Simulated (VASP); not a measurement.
# MoS2: single point with PBE

System: MoS2, a slab with vacuum.

```
Mo S
1.0
     3.17153    0.00000    0.00000
    -1.58576    2.74662    0.00000
     0.00000    0.00000   43.38004
Mo S
2 4
Direct
  0.33333 0.66667 0.24403
  0.33333 0.66667 0.40143
  0.66667 0.33333 0.27990
  0.66667 0.33333 0.20816
  0.66667 0.33333 0.43729
  0.66667 0.33333 0.36556
```

```yaml
Program: VASP 6.6.1
Task: single point
Functional: PBE
Potentials_or_basis: VASP PAW PBE potentials, release 64 (Mo_sv, S)
Cutoff: 400 eV
k_mesh: 18 × 18 × 1
Occupations: gaussian, width 0.01 eV
Spin: no spin polarisation
```

| Item | Value |
| --- | --- |
| Largest force | 0.203 eV/Å |
| Band gap on the k mesh | 1.45 eV (least direct gap 1.69 eV) |
| Ionisation potential of the upper face | 5.68 eV |

Forces in eV/Å, atoms in the order of the input:
```
Mo   0.000  0.000 -0.012
Mo   0.000  0.000  0.012
S    0.000  0.000  0.131
S    0.000  0.000 -0.203
S    0.000  0.000  0.203
S    0.000  0.000 -0.131
```

Levels at points of the mesh, in eV from the valence-band top:
```tsv
k point	band 24	band 25	band 26	band 27	band 28	band 29
(0.00, 0.00, 0.00)	-1.74	-0.39	0.00	2.55	2.55	2.57
(0.50, 0.00, 0.00)	-1.20	-0.94	-0.79	2.04	2.05	2.53
```

Run time: 9.5 min on 1 thread of Oxide Virtual Turin-like Processor, on a shared host, peak memory 0.51 GiB.
